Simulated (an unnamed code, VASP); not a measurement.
One calculation of NiSb2, two programs

```
Ni Sb
1.0
     5.15044    0.00000    0.00000
     0.00000    6.27527    0.00000
     0.00000    0.00000    3.83116
Ni Sb
2 4
Direct
  0.00000 0.00000 0.00000
  0.50000 0.50000 0.50000
  0.22072 0.35782 0.00000
  0.77928 0.64218 0.00000
  0.72072 0.14218 0.50000
  0.27928 0.85782 0.50000
```

Alike in both runs: functional PBEsol; k mesh 8 × 6 × 10; occupations gaussian, width 0.1 eV; no spin polarisation.

The unnamed code relaxed the structure, and its values are those at the end. VASP's run is a single point on that final structure, the one shown.

|  | VASP | unnamed code |
| --- | --- | --- |
| version | VASP 6.6.1 | unnamed code |
| potentials or method | VASP PAW PBE potentials, release 64 (Ni, Sb) | scalar-relativistic, plane waves, PAW |
| plane-wave cutoff (eV) | 520 | 420 |
| valence electrons in the cell | 40 | 96 |

The unnamed code gave:

```
gap on the k mesh at the Fermi level (eV) : none
pressure (GPa)                            : 0.0
rms of the force components (eV/Å)        : 0.001
```

Q: Estimate VASP's values.

A: gap on the k mesh at the Fermi level (eV): none; pressure (GPa): 0.0; rms of the force components (eV/Å): 0.012.

VASP's potentials were made for PBE, not for PBEsol. A gap of «none» marks a metal or a gap that the smearing closes. With one functional, cell and mesh, what is left measures potentials, basis and numerics. VASP's potentials hold 40 valence electrons a cell and the unnamed code's 96, so a difference there can come from the potentials and not from the codes.

Spin-orbit coupling is off throughout.

Time and hardware:

|  | unnamed code | VASP |
| --- | --- | --- |
| wall time | 6.7 min | not given |
| run on | 1 thread | 1 core |
| processor | Arm Neoverse V1 | AMD EPYC 9R45 (Zen 5) |
| launch command | `dft run input.yaml --threads 1 --pin off --max-ram 2560MiB --backend cpu --events-out ev --progress --plain --runs-dir out` | `mpirun -np 1 vasp_std > vasp.out` |

Each run was timed once on a host shared with other jobs, which can slow it. The unnamed code's time covers its whole relaxation, of 6 steps. The unnamed code was a development build. These times show the scale of the cost.
